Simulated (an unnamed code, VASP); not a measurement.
## Lu2Ge3: VASP beside the unnamed code

The input INCAR:

```
SYSTEM = Lu2Ge3
ALGO = Normal ; EDIFF = 1E-6
ENCUT = 520 ; GGA = PE
ISIF = 2 ; ISMEAR = -1
LASPH = .TRUE. ; LCHARG = .FALSE.
LREAL = .FALSE. ; LWAVE = .FALSE.
NBANDS = 54 ; NELM = 60
PREC = Accurate ; SIGMA = 0.05
```

Contents of KPOINTS:

```
k-points
0
G
  4 7 7
  0 0 0
```

File POSCAR:

```
Lu2Ge3
1.0
    6.8488280000      0.0000000000      0.0000000000
    0.0000000000      2.1634980004      3.7710640006
    0.0000000000     -2.1634980004      3.7710640006
Lu Ge
2 3
Direct
    0.2685980000      0.0069350000     -0.0087480000
    0.7225710000      0.0123390000     -0.0136270000
   -0.0000860000      0.3368250000      0.3340930000
    0.5003590000      0.3395610000      0.3289670000
    0.0089740000      0.6531460000      0.6785860000
```

Contents of input.yaml:

```yaml
crystal:
  lattice:
    - [6.848828, 0.0, 0.0]
    - [0.0, 2.1634980004, 3.7710640006]
    - [0.0, -2.1634980004, 3.7710640006]
  atoms:
    - { symbol: Lu, position: [0.268598, 0.006935, -0.008748] }
    - { symbol: Lu, position: [0.722571, 0.012339, -0.013627] }
    - { symbol: Ge, position: [-8.6e-05, 0.336825, 0.334093] }
    - { symbol: Ge, position: [0.500359, 0.339561, 0.328967] }
    - { symbol: Ge, position: [0.008974, 0.653146, 0.678586] }
hamiltonian:
  xc: pbe
  pseudopotentials: { kind: paw }
kpoints:
  mp_grid: { grid: [4, 7, 7] }
scf:
  occupations: { method: fermi_dirac, width: 0.05 }
output:
  forces: true
  stress: true
  eigenvalues: true
```

Change from the starting cell: atoms moved at random, drawn with an rms of 0.05 Å.

Alike in both runs: task single point; functional PBE; k mesh 4 × 7 × 7; occupations fermi-dirac, width 0.05 eV; no spin polarisation.

|  | VASP | unnamed code |
| --- | --- | --- |
| version | VASP 6.6.1 | unnamed code |
| potentials or method | VASP PAW PBE potentials, release 64 (Lu, Ge_d) | unnamed-code PAW |
| plane-wave cutoff (eV) | 520 | 420 |
| valence electrons in the cell | 92 | 92 |

|  | VASP | unnamed code | unnamed code less VASP |
| --- | --- | --- | --- |
| gap on the k mesh at the Fermi level (eV) | none | none | - |
| pressure (GPa) | 1.3 | 1.2 | -0.14 |
| traceless stress, the component that is largest in VASP (GPa) | -0.76 | -0.79 | -0.033 |
| rms of the force components (eV/Å) | 0.241 | 0.238 | -0.0029 |

Atom by atom the forces differ by 0.004 eV/Å (rms over components). A gap of «none» marks a metal or a gap that the smearing closes. With one functional, cell and mesh, what is left measures potentials, basis and numerics.

Spin-orbit coupling is off throughout.

Time and hardware:

- unnamed code: 43 s of wall time on 2 threads of an Intel Xeon at 2.5 GHz (Skylake/Cascade Lake), started by `dft run input.yaml --threads 2 --pin off --max-ram 5120MiB --backend cpu --events-out ev --progress --plain --runs-dir out`.

Each run was timed once on a host shared with other jobs, which can slow it. A run may also have computed things that aren't shown. The unnamed code was a development build. These times show the scale of the cost.
